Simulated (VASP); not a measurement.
# PtS2 in VASP: further runs, part 2 of 2

VASP 6.6.1. The steps go on from the part before.

## Step 4: Single point, PBE+D3(BJ)

Input file INCAR:

```
PREC = Accurate
ENCUT = 520
EDIFF = 1E-6
ISMEAR = 0
SIGMA = 0.05
LREAL = F
LASPH = T
NELM = 100
ALGO = Normal
ISIF = 2
LWAVE = F
LCHARG = F
LDIPOL = T
IDIPOL = 3
DIPOL = 0.5 0.5 0.388
GGA = PE
IVDW = 12
NBANDS = 31
```

Input file KPOINTS:

```
regular mesh
0
Gamma
  9 9 1
```

Input file POSCAR:

```
PtS2
1.0
    3.5414386157      0.0000000000      0.0000000000
   -1.7707193078      3.0669758072      0.0000000000
    0.0000000000      0.0000000000     22.4671575440
S Pt
4 2
Direct
    0.6666666667      0.3333333333      0.2002923597
    0.3333333333      0.6666666667      0.3108349936
    0.3333333333      0.6666666667      0.4648375635
    0.0000000000      1.0000000000      0.5753801975
    0.0000000000      0.0000000000      0.2555636767
   -0.3333333333      0.3333333333      0.5201088805
```

Potentials or basis: VASP PAW PBE potentials, release 64 (S, Pt).

Run with:

```bash
$ cat potpaw_PBE.64/S/POTCAR potpaw_PBE.64/Pt/POTCAR > POTCAR
$ mpirun -np 1 vasp_std > vasp.out
```

OUTCAR:

```text
PREC = Accurate
   ENCUT = 520
   EDIFF = 1E-6
   ISMEAR = 0
   LREAL = F
   LASPH = T
   NELM = 100
   ISIF = 2
   GGA = PE
   IVDW = 12
 IVDW          = 12

 ion  position               nearest neighbor table
   1  0.667  0.333  0.200-   5 2.39   5 2.39   5 2.39
   2  0.333  0.667  0.311-   5 2.39   5 2.39   5 2.39
   3  0.333  0.667  0.465-   6 2.39   6 2.39   6 2.39
   4  0.000  0.000  0.575-   6 2.39   6 2.39   6 2.39
   5  0.000  0.000  0.256-   2 2.39   2 2.39   2 2.39   1 2.39   1 2.39   1 2.39
   6  0.667  0.333  0.520-   4 2.39   3 2.39   3 2.39   4 2.39   4 2.39   3 2.39

  LATTYP: Found a hexagonal cell.
 ALAT       =     3.5414386157
 C/A-ratio  =     6.3440765130

  Lattice vectors:

 A1 = (   3.5414386157,   0.0000000000,   0.0000000000)
 A2 = (  -1.7707193078,   3.0669758072,   0.0000000000)
 A3 = (   0.0000000000,   0.0000000000,  22.4671575440)

Analysis of symmetry for initial positions (statically):
=====================================================================
 Subroutine PRICEL returns:
 Original cell was already a primitive cell.

[... 180 lines left out ...]
      1     -14.9083      2.00000
      2     -14.8608      2.00000
      3     -12.7431      2.00000
      4     -12.6300      2.00000
      5      -6.3828      2.00000
      6      -6.3828      2.00000
[... 397 lines left out ...]
     30       7.8816      0.00000
     31       7.9790      0.00000

------------------------ aborting loop because EDIFF is reached ----------------------------------------

 vacuum level on the upper side and lower side of the slab       (xc-potential included)        -0.243        -0.245

 Edisp (eV)   -1.88615

 E8    (eV) :    -0.7813

  FORCE on cell =-STRESS in cart. coord.  units (eV):
  Direction    XX          YY          ZZ          XY          YZ          ZX
  --------------------------------------------------------------------------------------
  -------------------------------------------------------------------------------------
  Total      -0.43496    -0.43496    -0.29890    -0.00000     0.00000    -0.00000
  in kB      -2.85576    -2.85576    -1.96247    -0.00000     0.00000    -0.00000
  external pressure =       -2.56 kB  Pullay stress =        0.00 kB

 VOLUME and BASIS-vectors are now :
 -----------------------------------------------------------------------------
  energy-cutoff  :      520.00
  volume of cell :      244.03
      direct lattice vectors                 reciprocal lattice vectors
     3.541438616  0.000000000  0.000000000     0.282371123  0.163027044  0.000000000
    -1.770719308  3.066975807  0.000000000     0.000000000  0.326054088  0.000000000
     0.000000000  0.000000000 22.467157544     0.000000000  0.000000000  0.044509413

 POSITION                                       TOTAL-FORCE (eV/Angst)
 -----------------------------------------------------------------------------------
      1.77072      1.02233      4.50000        -0.000000     -0.000000      0.042554
     -0.00000      2.04465      6.98358         0.000000     -0.000000     -0.086591
     -0.00000      2.04465     10.44358        -0.000000     -0.000000      0.086591
      0.00000      0.00000     12.92716        -0.000000      0.000000     -0.042554
      0.00000      0.00000      5.74179        -0.000000     -0.000000      0.029054
      1.77072      1.02233     11.68537         0.000000      0.000000     -0.029054
 -----------------------------------------------------------------------------------
    total drift:                               -0.000000      0.000000     -0.000170

  FREE ENERGIE OF THE ION-ELECTRON SYSTEM (eV)
  ---------------------------------------------------
  free  energy   TOTEN  =       -32.7464225162 eV

  energy  without entropy=      -32.7464225162  energy(sigma->0) =      -32.74642252

 vacuum level on the upper side and lower side of the slab         5.271         5.270
```

Wall time 1.9 min (1 thread of Intel Xeon Platinum 8488C (Sapphire Rapids), shared host); peak memory 0.39 GiB.

What came out:

| Property | Result |
| --- | --- |
| Free energy | -32.7464 eV |
| Largest force | 0.087 eV/Å |
| Band gap on the k mesh | 1.35 eV (least direct gap 1.46 eV) |
| Dispersion energy per atom | -0.314 eV |

Forces in eV/Å, atoms in the order of the input:
```
S    0.000  0.000  0.043
S    0.000  0.000 -0.087
S    0.000  0.000  0.087
S    0.000  0.000 -0.043
Pt   0.000  0.000  0.029
Pt   0.000  0.000 -0.029
```

Levels at points of the mesh, in eV from the valence-band top:
```tsv
k point	band 20	band 21	band 22	band 23	band 24	band 25
(0.00, 0.00, 0.00)	-0.55	-0.55	-0.50	2.86	2.86	2.95
```

Caveat: spin-orbit coupling is left out, which moves the levels of the heavy elements.

## Step 5: Single point, PBE+D3(BJ)

Input file INCAR:

```
  ALGO = Normal
  DIPOL = 0.5 0.5 0.403
  EDIFF = 1E-6
  ENCUT = 520
  GGA = PE
  IDIPOL = 3
  ISIF = 2
  ISMEAR = 0
  IVDW = 12
  LASPH = True
  LCHARG = False
  LDIPOL = True
  LREAL = False
  LWAVE = False
  NBANDS = 31
  NELM = 80
  PREC = Accurate
  SIGMA = 0.05
```

Input file KPOINTS:

```
k-points
0
Gamma
  9 9 1
```

Input file POSCAR:

```
PtS2
1.0
    3.5414386157      0.0000000000      0.0000000000
   -1.7707193078      3.0669758072      0.0000000000
    0.0000000000      0.0000000000     22.4671575440
S Pt
4 2
Direct
    0.6666666667      0.3333333333      0.2002923597
    0.3333333333      0.6666666667      0.3108349936
    0.3333333333      0.6666666667      0.4951039645
    0.0000000000      1.0000000000      0.6056465985
    0.0000000000      0.0000000000      0.2555636767
   -0.3333333333      0.3333333333      0.5503752815
```

Run with:

```bash
$ cat potpaw_PBE.64/S/POTCAR potpaw_PBE.64/Pt/POTCAR > POTCAR
$ mpirun -np 1 vasp_std > vasp.out
```

Run time: 64 s. Hardware: 1 thread of Intel Xeon Platinum 8488C (Sapphire Rapids), shared host; peak memory 0.38 GiB.

It converged, with:

```
Free energy                : -32.7064 eV
Largest force              : 0.047 eV/Å
Band gap on the k mesh     : 1.66 eV (least direct gap 1.73 eV)
Dispersion energy per atom : -0.300 eV
```

Forces in eV/Å, atoms in the order of the input:
```
S    0.000  0.000  0.047
S    0.000  0.000  0.004
S    0.000  0.000 -0.004
S    0.000  0.000 -0.047
Pt   0.000  0.000  0.034
Pt   0.000  0.000 -0.034
```

Levels at points of the mesh, in eV from the valence-band top:
```
           k point  band 18  band 19  band 20  band 21  band 22  band 23  band 24  band 25  band 26  band 27
(0.00, 0.00, 0.00)    -0.56    -0.32    -0.32    -0.31    -0.31     3.15     3.15     3.17     3.17     5.34
```

Caveat: spin-orbit coupling is left out, which moves the levels of the heavy elements.

## Step 6: Single point, PBE+D3(BJ)

Input file INCAR:

```
SYSTEM = PtS2
PREC = Accurate
ENCUT = 520
EDIFF = 1E-6
ISMEAR = 0
SIGMA = 0.05
LREAL = .FALSE.
LASPH = .TRUE.
NELM = 80
ALGO = Normal
ISIF = 2
LWAVE = .FALSE.
LCHARG = .FALSE.
LDIPOL = .TRUE.
IDIPOL = 3
DIPOL = 0.5 0.5 0.382
GGA = PE
IVDW = 12
NBANDS = 31
```

Input file KPOINTS:

```
Automatic mesh
0
G
  9 9 1
  0 0 0
```

Input file POSCAR:

```
PtS2
1.0
    3.5414386157      0.0000000000      0.0000000000
   -1.7707193078      3.0669758072      0.0000000000
    0.0000000000      0.0000000000     22.4671575440
S Pt
4 2
Direct
    0.6666666667      0.3333333333      0.2002923597
    0.3333333333      0.6666666667      0.3108349936
    0.3333333333      0.6666666667      0.4537102102
    0.0000000000      1.0000000000      0.5642528441
    0.0000000000      0.0000000000      0.2555636767
   -0.3333333333      0.3333333333      0.5089815272
```

Potentials or basis: VASP PAW PBE potentials, release 64 (S, Pt).

Run with:

```bash
$ cat potpaw_PBE.64/S/POTCAR potpaw_PBE.64/Pt/POTCAR > POTCAR
$ mpirun -np 1 vasp_std > vasp.out
```

Wall time 1.7 min (1 thread of Intel Xeon Platinum 8488C (Sapphire Rapids), shared host); peak memory 0.38 GiB.

The run converged. Its results:

* Free energy: -32.7241 eV
* Largest force: 0.230 eV/Å
* Band gap on the k mesh: 1.14 eV (least direct gap 1.28 eV)
* Dispersion energy per atom: -0.322 eV

Forces on the atoms (eV/Å):
```
S    0.000  0.000  0.041
S    0.000  0.000 -0.230
S    0.000  0.000  0.230
S    0.000  0.000 -0.041
Pt   0.000  0.000  0.004
Pt   0.000  0.000 -0.004
```

Levels at points of the mesh, in eV from the valence-band top:
```
           k point  band 19  band 20  band 21  band 22  band 23  band 24  band 25  band 26
(0.00, 0.00, 0.00)    -0.81    -0.72    -0.72    -0.47     2.64     2.64     2.79     2.79
```

Caveat: spin-orbit coupling is left out, which moves the levels of the heavy elements.

## Step 7: Overview

| cell | cutoff (eV) | gap on the mesh (eV) | largest force (eV/Å) |
| --- | --- | --- | --- |
| as given, atomic positions A | 400 | 1.76 | 0.04 |
| as given, atomic positions B | 520 | 0.81 | 0.54 |
| as given, atomic positions C | 520 | 1.35 | 0.09 |
| as given, atomic positions D | 520 | 1.66 | 0.05 |
| as given, atomic positions E | 520 | 1.14 | 0.23 |

Alike in all rows: task single point; level PBE+D3(BJ); potentials or basis VASP PAW PBE potentials, release 64 (S, Pt); no spin polarisation; k mesh 9 × 9 × 1; smearing gaussian 0.05 eV.

Caveats: spin-orbit coupling is left out, which moves the levels of the heavy elements; three body term missing (at least some runs).

Total energies depend on the potentials used, so only differences within one code and one set of settings carry meaning.
